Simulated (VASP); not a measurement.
## CmSb: single point with PBEsol

CmSb:

```
Cm Sb
1.0
     0.00000    3.17097    3.17097
     3.17097    0.00000    3.17097
     3.17097    3.17097    0.00000
Cm Sb
1 1
Direct
  0.50000 0.50000 0.50000
  0.00000 0.00000 0.00000
```

```yaml
Program: VASP 6.6.1
Task: single point
Functional: PBEsol
Potentials_or_basis: VASP PAW PBE potentials, release 64 (Cm, Sb)
Cutoff: 520 eV
k_mesh: 10 × 10 × 10
Occupations: gaussian, width 0.05 eV
Spin: collinear spin
Starting_moments: "[7.49, 0.0] μB"
Dipole_correction: no
Further_INCAR_settings: ALGO = Normal; EDIFF = 1e-07; NBANDS = 22
```

```yaml
Pressure: -3.9 GPa
Band_gap_on_the_k_mesh: zero (filled and empty bands overlap)
Net_moment: 6.99 μB per cell
Site_moments: Cm +6.74; Sb -0.07 μB
Valence_electrons_inside_the_program's_atomic_spheres: Cm 16.04; Sb 2.54
```

Levels at points of the mesh, in eV from the Fermi level:
Spin up:
| k point | band 12 | band 13 | band 14 | band 15 | band 16 | band 17 | band 18 | band 19 |
| --- | --- | --- | --- | --- | --- | --- | --- | --- |
| (0.00, 0.00, 0.00) | -2.80 | 0.81 | 0.81 | 0.81 | 1.15 | 1.15 | 1.15 | 1.59 |
| (0.50, 0.00, 0.00) | -2.80 | -2.78 | -2.02 | -2.02 | 2.86 | 2.93 | 2.93 | 3.55 |
| (0.50, 0.50, 0.00) | -2.82 | -2.43 | -0.79 | -0.19 | -0.19 | 1.61 | 2.59 | 3.77 |
Spin down:
```csv
k point,band 5,band 6,band 7,band 8,band 9,band 10,band 11,band 12
"(0.00, 0.00, 0.00)",-9.81,-0.47,-0.47,-0.47,0.69,1.03,1.03,1.03
"(0.50, 0.00, 0.00)",-8.16,-4.19,-1.69,-1.69,0.64,0.77,0.77,0.93
"(0.50, 0.50, 0.00)",-8.77,-2.14,-0.85,-0.85,-0.11,0.82,0.84,0.89
```

It took 8 min on 1 thread of Intel(R) Xeon(R) Platinum 8275CL CPU @ 3.00GHz (Skylake/Cascade Lake) (shared host), peak memory 0.34 GiB.

Caveat: the magnetic or orbital state may not be the lowest; the cell stands under tension; the PAW data sets were made with another functional, which shifts forces and pressure a little; spin-orbit coupling is left out, which moves the levels of the heavy elements.
